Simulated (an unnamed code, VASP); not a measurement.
# SiTeS in VASP and in the unnamed code

```xyz
3
Lattice="3.2302 0.0000 0.0000 0.0000 3.2302 0.0000 0.0000 0.0000 6.2858" Properties=species:S:1:pos:R:3 pbc="T T T"
Si    0.0000    0.0000    4.3366
Te    1.6151    1.6151    0.5186
S     1.6151    1.6151    3.3797
```

Alike in both runs: task relaxation of cell and atoms; functional PBE; k mesh 6 × 6 × 4; occupations gaussian, width 0.1 eV; no spin polarisation.

```csv
,VASP,unnamed code
version,VASP 6.6.1,unnamed code
potentials or method,"VASP PAW PBE potentials, release 64 (Si, Te, S)","scalar-relativistic, plane waves, PAW"
plane-wave cutoff (eV),600,420
valence electrons in the cell,16,26
```

The unnamed code gave:

- gap on the k mesh at the Fermi level, each at its own relaxed structure (eV): none
- relaxed volume (Å³/atom): 26.17
- relaxed length of the cell vector where the two differ most in proportion (Å): 8.013

Question: Estimate VASP's values.

Answer: gap on the k mesh at the Fermi level, each at its own relaxed structure (eV): none; relaxed volume (Å³/atom): 25.76; relaxed length of the cell vector where the two differ most in proportion (Å): 7.897.

A gap of «none» marks a metal or a gap that the smearing closes. VASP's potentials hold 16 valence electrons a cell and the unnamed code's 26, so a difference there can come from the potentials and not from the codes.

Spin-orbit coupling is off throughout. Noted on VASP's run: the volume moved by over 15 %.

How long it took:

- unnamed code: 108 s of wall time on 1 thread of an Intel Xeon at 2.5 GHz (Skylake/Cascade Lake), started by `dft run input.yaml --threads 1 --pin off --max-ram 2560MiB --backend cpu --events-out ev --progress --plain --runs-dir out`.

Each time is that of a single run on a shared host, so it is rough. The unnamed code's time covers its whole relaxation, of 13 steps. The unnamed code was a development build. These times show the scale of the cost.
